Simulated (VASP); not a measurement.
# MgCd2Se3: single point with PBE

Crystal: MgCd2Se3.

```
Mg Cd Se
1.0
     3.85896    0.00000    0.00000
     0.00000    3.85896    0.00000
     0.00000    0.00000   11.31456
Mg Cd Se
1 2 3
Direct
  0.50000 0.50000 0.00000
  0.50000 0.00000 0.59901
  0.00000 0.50000 0.40099
  0.50000 0.00000 0.35261
  0.00000 0.50000 0.64739
  0.00000 0.00000 0.00000
```

The cell was generated, and may not be a known phase.

| Item | Value |
| --- | --- |
| Program | VASP 6.6.1 |
| Task | single point |
| Functional | PBE |
| Potentials or basis | VASP PAW PBE potentials, release 64 (Mg, Cd, Se) |
| Cutoff | 520 eV |
| k mesh | 4 × 4 × 2 |
| Occupations | gaussian, width 0.1 eV |
| Spin | no spin polarisation |
| Dipole correction | no |
| Further INCAR settings | ALGO = Normal; EDIFF = 1e-07; NBANDS = 31 |

```json
{
  "Pressure": "0.3 GPa",
  "Largest force": "0.065 eV/Å",
  "Band gap on the k mesh": "0.30 eV (least direct gap 0.45 eV)"
}
```

Forces on the atoms (eV/Å):
```
Mg   0.000  0.000  0.000
Cd   0.000  0.000  0.008
Cd   0.000  0.000 -0.008
Se   0.000  0.000 -0.065
Se   0.000  0.000  0.065
Se   0.000  0.000  0.000
```

Levels at points of the mesh, in eV from the valence-band top:
| k point | band 19 | band 20 | band 21 | band 22 | band 23 | band 24 | band 25 | band 26 |
| --- | --- | --- | --- | --- | --- | --- | --- | --- |
| (0.00, 0.00, 0.00) | -1.03 | -0.72 | -0.72 | -0.69 | 0.36 | 0.50 | 1.84 | 5.17 |
| (0.50, 0.00, 0.00) | -0.76 | -0.28 | -0.03 | 0.00 | 2.49 | 3.44 | 4.19 | 4.63 |
| (0.50, 0.50, 0.00) | -2.97 | -2.30 | -2.30 | -0.13 | 0.35 | 0.35 | 1.12 | 5.00 |
| (0.00, 0.00, 0.50) | -1.04 | -1.04 | -0.71 | -0.71 | 0.49 | 0.85 | 1.62 | 5.14 |
| (0.50, 0.00, 0.50) | -0.57 | -0.28 | -0.03 | 0.00 | 3.11 | 3.15 | 3.38 | 4.61 |
| (0.50, 0.50, 0.50) | -2.96 | -2.27 | -2.27 | -0.15 | 0.30 | 0.30 | 1.15 | 4.42 |

Run time: 72 s on 1 thread of Oxide Virtual Turin-like Processor (shared host), peak memory 0.26 GiB.

Caveat: semilocal functionals underestimate gaps, and a narrow one can read as zero. A k mesh can miss the band edges.
